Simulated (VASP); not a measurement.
A run of VASP 6.6.1 is set up as follows.

The input POSCAR:

```
CuO
1.0
    1.9909680000     -2.1535500000      0.0000000000
    1.9909680000      2.1535500000      0.0000000000
    0.0000000000      0.0000000000      5.1559280000
Cu O
2 2
Direct
    0.5000000000      0.0000000000      0.0000000000
    0.0000000000      0.5000000000      0.5000000000
    0.5000000000      0.5000000000      0.2500000000
    0.5000000000      0.5000000000      0.7500000000
```

File INCAR.step1:

```
SYSTEM = CuO
PREC     = Accurate       ! precision mode
ENCUT    = 900            ! plane-wave cutoff, eV
ISMEAR   = -1             ! smearing method
SIGMA    = 0.05           ! smearing width, eV
LREAL    = .FALSE.        ! projectors in reciprocal space
LASPH    = .TRUE.         ! aspherical terms in the spheres
NELM     = 120            ! most SCF steps
NBANDS   = 33             ! bands
GGA      = PE             ! functional
ALGO     = Normal         ! electronic algorithm
EDIFF    = 1E-5           ! SCF threshold, eV
LWAVE    = .TRUE.         ! write WAVECAR
LCHARG   = .FALSE.        ! write CHGCAR
GGA_COMPAT= .FALSE.
```

The input INCAR.step2:

```
SYSTEM = CuO
PREC     = Accurate       ! precision mode
ENCUT    = 900            ! plane-wave cutoff, eV
EDIFF    = 1E-6           ! SCF threshold, eV
ISMEAR   = -1             ! smearing method
SIGMA    = 0.05           ! smearing width, eV
LREAL    = .FALSE.        ! projectors in reciprocal space
LASPH    = .TRUE.         ! aspherical terms in the spheres
NELM     = 120            ! most SCF steps
ALGO     = Normal         ! electronic algorithm
ISIF     = 2              ! what is computed and relaxed
LWAVE    = .FALSE.        ! write WAVECAR
LCHARG   = .FALSE.        ! write CHGCAR
METAGGA  = R2SCAN         ! meta-GGA
LMIXTAU  = .TRUE.       
NBANDS   = 33             ! bands
ISTART   = 1            
GGA_COMPAT= .FALSE.
```

File KPOINTS:

```
Automatic mesh
0
G
  5 5 3
  0 0 0
```

Potentials or basis: VASP PAW PBE potentials, release 64 (Cu_sv_GW, O).

Command:

```sh
$ cat potpaw_PBE.64/Cu_sv_GW/POTCAR potpaw_PBE.64/O/POTCAR > POTCAR
$ cp INCAR.step1 INCAR
$ mpirun -np 1 vasp_std > vasp.out
$ cp INCAR.step2 INCAR
$ mpirun -np 1 vasp_std > vasp.out
```

Question: Estimate the band gap on the k mesh.

Answer: Zero (bands 25 and 26 overlap by 0.70 eV).

Question: Predict the pressure.

Answer: -5.2 GPa.

Stress tensor (GPa, compression positive):
```
-4.47  0.00  0.00
 0.00 -6.04  0.00
 0.00  0.00 -5.22
```

Caveat: the k points lie up to 0.43 Å⁻¹ apart, too coarse for converged energies and pressures of a metal; the PAW data sets were made with another functional, which shifts forces and pressure a little; semilocal functionals often make such compounds metallic where correlation or magnetic order opens a gap, which also shifts bond lengths. With open d or f shells a metallic result of r2SCAN can be an artefact of self-interaction; +U or a hybrid may open a gap.

The r2SCAN single point behind this (4 atoms in its input) took 2 min of wall time on one MPI rank of Intel Xeon 6975P-C (Granite Rapids). The host was shared with other jobs.
